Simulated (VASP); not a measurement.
# Mo2W3 (P4/mmm) in VASP: further runs

Mo2W3 is run at these levels: PBE; tasks: single point.

All numbers are computed with VASP 6.6.1; they aren't measurements. Logs are shortened: lines on timing, memory, paths and dates and some standing lists are left out, and cuts for length are marked.

## (1) The cell of the first run

The structure is tetragonal, space group P4/mmm (No. 123). The conventional cell has a = 4.847 Å, b = 4.847 Å, c = 4.770 Å, α = 90.00°, β = 90.00°, γ = 90.00°. Within 3.2 Å of Mo (site symmetry mmm) lie 2 W at 2.39 Å. W (site symmetry mmm) has 2 Mo at 2.39 Å and 2 W at 2.42 Å within 3.2 Å. Within 3.2 Å of W (site symmetry 4/mmm) lie 4 W at 2.42 Å.

The cell was generated, and may not be a known phase.

## (2) Single point, PBE

INCAR

```
SYSTEM = Mo2W3
ALGO = Normal
EDIFF = 1E-6
ENCUT = 500
GGA = PE
GGA_COMPAT = .False.
ISIF = 2
ISMEAR = 0
LASPH = .True.
LCHARG = .False.
LREAL = .False.
LWAVE = .False.
NBANDS = 43
NELM = 120
PREC = Accurate
SIGMA = 0.2
```

KPOINTS

```
k-points
0
Gamma
  4 4 3
  0 0 0
```

POSCAR

```
Mo2W3
1.0
    4.8474971743      0.0000000000      0.0000000000
    0.0000000000      4.8474971743      0.0000000000
    0.0000000000      0.0000000000      4.7704903401
Mo W
2 3
Direct
    0.5000000000      0.0000000000      0.0000000000
    0.0000000000      0.5000000000      0.0000000000
    0.5000000000      0.0000000000      0.5000000000
    0.0000000000      0.5000000000      0.5000000000
    0.0000000000      0.0000000000      0.5000000000
```

Potentials or basis: VASP PAW PBE potentials, release 64 (Mo_sv, W_sv).

Command:

```sh
$ cat potpaw_PBE.64/Mo_sv/POTCAR potpaw_PBE.64/W_sv/POTCAR > POTCAR
$ mpirun -np 1 vasp_std > vasp.out
```

OUTCAR:

```text
SYSTEM = Mo2W3
   EDIFF = 1E-6
   ENCUT = 500
   GGA = PE
   ISIF = 2
   ISMEAR = 0
   LASPH = .True.
   LREAL = .False.
   NELM = 120
   PREC = Accurate

 ion  position               nearest neighbor table
   1  0.500  0.000  0.000-   3 2.39   3 2.39   5 3.40   5 3.40   5 3.40   5 3.40   2 3.43   2 3.43
                             2 3.43   2 3.43
   2  0.000  0.500  0.000-   4 2.39   4 2.39   5 3.40   5 3.40   5 3.40   5 3.40   1 3.43   1 3.43
                             1 3.43   1 3.43
   3  0.500  0.000  0.500-   1 2.39   1 2.39   5 2.42   5 2.42   4 3.43   4 3.43   4 3.43   4 3.43

   4  0.000  0.500  0.500-   2 2.39   2 2.39   5 2.42   5 2.42   3 3.43   3 3.43   3 3.43   3 3.43

   5  0.000  0.000  0.500-   3 2.42   4 2.42   4 2.42   3 2.42   1 3.40   2 3.40   2 3.40   1 3.40
                             2 3.40   1 3.40   2 3.40   1 3.40

  LATTYP: Found a simple tetragonal cell.
 ALAT       =     4.8474971743
 C/A-ratio  =     0.9841141044

  Lattice vectors:

 A1 = (   4.8474971743,   0.0000000000,   0.0000000000)
 A2 = (   0.0000000000,   4.8474971743,   0.0000000000)
 A3 = (   0.0000000000,   0.0000000000,   4.7704903401)

Analysis of symmetry for initial positions (statically):
=====================================================================
 Subroutine PRICEL returns:
 Original cell was already a primitive cell.

 Routine SETGRP: Setting up the symmetry group for a
 simple tetragonal supercell.

 Subroutine GETGRP returns: Found 16 space group operations
 (whereof 16 operations were pure point group operations)
 out of a pool of 16 trial point group operations.

The static configuration has the point symmetry D_4h.

Analysis of symmetry for dynamics (positions and initial velocities):
=====================================================================
 Subroutine PRICEL returns:
 Original cell was already a primitive cell.

 Routine SETGRP: Setting up the symmetry group for a
 simple tetragonal supercell.

 Subroutine GETGRP returns: Found 16 space group operations
 (whereof 16 operations were pure point group operations)
 out of a pool of 16 trial point group operations.

The dynamic configuration has the point symmetry D_4h.

 Subroutine INISYM returns: Found 16 space group operations
 (whereof 16 operations are pure point group operations),
 and found     1 'primitive' translations

----------------------------------------------------------------------------------------

                                     Primitive cell

  volume of cell :     112.0981

  direct lattice vectors                    reciprocal lattice vectors
     4.847497174  0.000000000  0.000000000     0.206292023  0.000000000  0.000000000
     0.000000000  4.847497174  0.000000000     0.000000000  0.206292023  0.000000000
     0.000000000  0.000000000  4.770490340     0.000000000  0.000000000  0.209622057

  length of vectors
     4.847497174  4.847497174  4.770490340     0.206292023  0.206292023  0.209622057

  position of ions in fractional coordinates (direct lattice)
     0.500000000  0.000000000  0.000000000
     0.000000000  0.500000000  0.000000000
     0.500000000  0.000000000  0.500000000
     0.000000000  0.500000000  0.500000000
     0.000000000  0.000000000  0.500000000

  ion indices of the primitive-cell ions
   primitive index   ion index
                 1           1
                 2           2
                 3           3
                 4           4
                 5           5

----------------------------------------------------------------------------------------

 KPOINTS: k-points

Automatic generation of k-mesh.
 Grid dimensions read from file:
 generate k-points for:    4    4    3

 Generating k-lattice:

  Cartesian coordinates                     Fractional coordinates (reciprocal lattice)
     0.051573006  0.000000000  0.000000000     0.250000000  0.000000000  0.000000000
     0.000000000  0.051573006  0.000000000     0.000000000  0.250000000  0.000000000
     0.000000000  0.000000000  0.069874019     0.000000000  0.000000000  0.333333333

  Length of vectors
     0.051573006  0.051573006  0.069874019

  Shift w.r.t. Gamma in fractional coordinates (k-lattice)
     0.000000000  0.000000000  0.000000000

 Subroutine IBZKPT returns following result:
 ===========================================

 Found     12 irreducible k-points:

 Following reciprocal coordinates:
            Coordinates               Weight
  0.000000  0.000000  0.000000      1.000000
  0.250000  0.000000  0.000000      4.000000
  0.500000  0.000000  0.000000      2.000000
  0.250000  0.250000  0.000000      4.000000
  0.500000  0.250000  0.000000      4.000000
  0.500000  0.500000  0.000000      1.000000
  0.000000  0.000000  0.333333      2.000000
  0.250000  0.000000  0.333333      8.000000
  0.500000  0.000000  0.333333      4.000000
  0.250000  0.250000  0.333333      8.000000
  0.500000  0.250000  0.333333      8.000000
  0.500000  0.500000  0.333333      2.000000
   k-points           NKPTS =     12   k-points in BZ     NKDIM =     12   number of bands    NBANDS=     43
   number of dos      NEDOS =    301   number of ions     NIONS =      5
   total plane-waves  NPLWV =  46656
   dimension x,y,z NGX =    36 NGY =   36 NGZ =   36
   dimension x,y,z NGXF=    72 NGYF=   72 NGZF=   72
   ions per type =               2   3
   NGX,Y,Z   is equivalent  to a cutoff of  12.35, 12.35, 12.55 a.u.
   NGXF,Y,Z  is equivalent  to a cutoff of  24.69, 24.69, 25.09 a.u.
 SYSTEM =  Mo2W3
   PREC   = accura    normal or accurate (medium, high low for compatibility)
   ISTART =      0    job   : 0-new  1-cont  2-samecut
   ICHARG =      2    charge: 1-file 2-atom 10-const
   ISPIN  =      1    spin polarized calculation?
   LNONCOLLINEAR =      F non collinear calculations
   LSORBIT =      F    spin-orbit coupling
   LASPH  =      T    aspherical Exc in radial PAW
   ENCUT  =  500.0 eV  36.75 Ry    6.06 a.u.   8.84  8.84  8.70*2*pi/ulx,y,z
   NELM   =    120;   NELMIN=  2; NELMDL= -5     # of ELM steps
   EDIFF  = 0.1E-05   stopping-criterion for ELM
   LREAL  =      F    real-space projection
   EDIFFG = 0.1E-04   stopping-criterion for IOM
   NSW    =      0    number of steps for IOM
   IBRION =     -1    ionic relax: 0-MD 1-quasi-New 2-CG
   NFREE  =      0    steps in history (QN), initial steepest desc. (CG)
   ISIF   =      2    stress and relaxation
   ISYM   =      2    0-nonsym 1-usesym 2-fastsym
   POTIM  = 0.5000    time-step for ionic-motion
   TEBEG  =    0.0;   TEEND  =   0.0 temperature during run
   PSTRESS=    0.0 pullay stress
   NELECT =      70.0000    total number of electrons
   NUPDOWN=      -1.0000    fix difference up-down
   EMIN   =  10.00;   EMAX   =-10.00  energy-range for DOS
   EFERMI =   0.00;   METHOD = LEGACY
   ISMEAR =     0;   SIGMA  =   0.20  broadening in eV -4-tet -1-fermi 0-gaus
   EFERMI_NEDOS =   21; number of points for ismear=-14 and -15
   IALGO  =     38    algorithm
   IMIX   =      4    mixing-type and parameters
     AMIX     =   0.40;   BMIX     =  1.00
     AMIX_MAG =   1.60;   BMIX_MAG =  1.00
  volume/ion in A,a.u.               =      22.42       151.30
  Fermi-wavevector in a.u.,A,eV,Ry     =   1.399291  2.644277 26.640426  1.958016
  Thomas-Fermi vector in A             =   2.522365
   LORBIT       =      0    0 simple, 1 ext, 2 COOP (PROOUT), +10 PAW based schemes
   GGA     = PE    functional components
   LHFCALC =     F    Hartree Fock is set to
   AEXX    =    0.0000 exact exchange contribution
   IVDW    =     0    specifies the selected vdW correction
   LEPSILON=     F    determine dielectric tensor
   LRPA    =     F    only Hartree local field effects (RPA)
 non-spin polarized calculation
 Gauss-broadening in eV      SIGMA  =   0.20
  energy-cutoff  :      500.00
  volume of cell :      112.10
 maximum number of plane-waves:      2865
 NGX is ok and might be reduce to    36

 number of electron      69.9999994 magnetization

 Free energy of the ion-electron system (eV)
  ---------------------------------------------------
  ext. energy  EPLUGINS =         0.00000000
  ---------------------------------------------------
  free energy    TOTEN  =       -49.19781881 eV

  energy without entropy =      -49.06852846  energy(sigma->0) =      -49.13317363

 E-fermi :   7.0798     XC(G=0): -11.2486

 val. band max:        7.0774097448   @ k =   0.5000   0.0000   0.0000
 cond. band min:       7.0898791334   @ k =   0.2500   0.2500   0.0000
 fundamental gap:      0.0124693887
 Fermi energy:         7.0798087754

 k-point     1 :       0.0000    0.0000    0.0000
  band No.  band energies     occupation
      1     -66.9319      2.00000
      2     -66.7919      2.00000
      3     -66.5707      2.00000
      4     -53.8721      2.00000
      5     -53.8603      2.00000
      6     -32.3216      2.00000
[... 35 lines left out ...]
     42      10.0116      0.00000
     43      10.2460      0.00000

 k-point     2 :       0.2500    0.0000    0.0000
  band No.  band energies     occupation
      1     -66.9092      2.00000
      2     -66.7929      2.00000
      3     -66.5935      2.00000
      4     -53.8703      2.00000
      5     -53.8621      2.00000
      6     -32.3156      2.00000
[... 35 lines left out ...]
     42      10.4129      0.00000
     43      10.4436      0.00000

 k-point     3 :       0.5000    0.0000    0.0000
  band No.  band energies     occupation
      1     -66.8819      2.00000
      2     -66.7950      2.00000
      3     -66.6197      2.00000
      4     -53.8662      2.00000
      5     -53.8662      2.00000
      6     -32.3095      2.00000
[... 367 lines left out ...]
      6     -31.9835      2.00000
[... 35 lines left out ...]
     42       8.8831      0.00000
     43       8.9794      0.00000

 k-point    12 :       0.5000    0.5000    0.3333
  band No.  band energies     occupation
      1     -66.7946      2.00000
      2     -66.7946      2.00000
      3     -66.7085      2.00000
      4     -53.8721      2.00000
      5     -53.8721      2.00000
      6     -31.2983      2.00000
[... 35 lines left out ...]
     42       9.0498      0.00000
     43       9.0533      0.00000

------------------------ aborting loop because EDIFF is reached ----------------------------------------

  FORCE on cell =-STRESS in cart. coord.  units (eV):
  Direction    XX          YY          ZZ          XY          YZ          ZX
  --------------------------------------------------------------------------------------
  -------------------------------------------------------------------------------------
  Total        0.5948935      0.5948935      0.9005281      0.0000000      0.0000000      0.0000000
  in kB        8.5025983      8.5025983     12.8709232      0.0000000      0.0000000      0.0000000
  external PRESSURE =       9.9587066 kB  Pullay stress =       0.0000000 kB

 VOLUME and BASIS-vectors are now :
 -----------------------------------------------------------------------------
  energy-cutoff  :      500.00
  volume of cell :      112.10
      direct lattice vectors                 reciprocal lattice vectors
     4.847497174  0.000000000  0.000000000     0.206292023  0.000000000  0.000000000
     0.000000000  4.847497174  0.000000000     0.000000000  0.206292023  0.000000000
     0.000000000  0.000000000  4.770490340     0.000000000  0.000000000  0.209622057

 POSITION                                       TOTAL-FORCE (eV/Angst)
 -----------------------------------------------------------------------------------
      2.42375      0.00000      0.00000         0.000000      0.000000      0.000000
      0.00000      2.42375      0.00000         0.000000      0.000000      0.000000
      2.42375      0.00000      2.38525         0.000000      0.000000      0.000000
      0.00000      2.42375      2.38525         0.000000      0.000000      0.000000
      0.00000      0.00000      2.38525         0.000000      0.000000      0.000000
 -----------------------------------------------------------------------------------
    total drift:                                0.000000      0.000000      0.000000

  FREE ENERGIE OF THE ION-ELECTRON SYSTEM (eV)
  ---------------------------------------------------
  free  energy   TOTEN  =       -49.1978188083 eV

  energy  without entropy=      -49.0685284563  energy(sigma->0) =      -49.13317363
```

Run time: 48 s. Hardware: 1 thread of Intel Xeon 8481C, shared host; peak memory 0.22 GiB.

Results:

| Property | Result |
| --- | --- |
| Free energy | -49.1978 eV |
| Pressure | 1.0 GPa |
| Band gap on the k mesh | zero (bands 35 and 36 overlap by 1.49 eV) |

Caveat: the k points lie up to 0.44 Å⁻¹ apart, too coarse for converged energies and pressures of a metal; spin-orbit coupling is left out, which moves the levels of the heavy elements.

## (3) Single point, PBE

This run uses another cell than the first one, of 22.19 Å³/atom.

INCAR

```
SYSTEM = Mo2W3
PREC = Accurate ; ENCUT = 500
EDIFF = 1E-6 ; ISMEAR = 0
SIGMA = 0.2 ; LREAL = .FALSE.
LASPH = .TRUE. ; NELM = 120
ALGO = Normal ; ISIF = 2
LWAVE = .FALSE. ; LCHARG = .FALSE.
GGA = PE ; NBANDS = 43
GGA_COMPAT = .FALSE.
```

KPOINTS

```
regular mesh
0
G
  3 3 4
  0 0 0
```

POSCAR

```
Mo2W3
1.0
    4.7393994435      0.0000000000      0.0000000000
    0.0000000000      4.7393994435      0.0000000000
    0.0000000000      0.0000000000      4.9399683972
Mo W
2 3
Direct
    0.0000000000      0.5000000000      0.5000000000
    0.5000000000      0.0000000000      0.5000000000
    0.0000000000      0.5000000000      0.0000000000
    0.5000000000      0.0000000000      0.0000000000
    0.5000000000      0.5000000000      0.0000000000
```

Potentials or basis: VASP PAW PBE potentials, release 64 (Mo_sv, W_sv).

Command:

```sh
$ cat potpaw_PBE.64/Mo_sv/POTCAR potpaw_PBE.64/W_sv/POTCAR > POTCAR
$ mpirun -np 1 vasp_std > vasp.out
```

Wall time 46 s (1 thread of Intel Xeon 8481C, shared host); peak memory 0.21 GiB.

It converged, with:

```yaml
Free_energy: -48.7924 eV
Pressure: 1.0 GPa
Band_gap_on_the_k_mesh: zero (bands 35 and 36 overlap by 1.30 eV)
```

Stress tensor (GPa, compression positive):
```
0.92 0.00 0.00
0.00 0.92 0.00
0.00 0.00 1.12
```

Levels at points of the mesh, in eV from the Fermi level:
```tsv
k point	band 33	band 34	band 35	band 36	band 37	band 38
(0.00, 0.00, 0.00)	-0.53	1.11	1.24	1.51	1.51	1.67
(0.00, 0.00, 0.50)	-0.67	-0.02	0.05	0.05	0.12	0.12
```

Caveat: the k points lie up to 0.44 Å⁻¹ apart, too coarse for converged energies and pressures of a metal; spin-orbit coupling is left out, which moves the levels of the heavy elements.
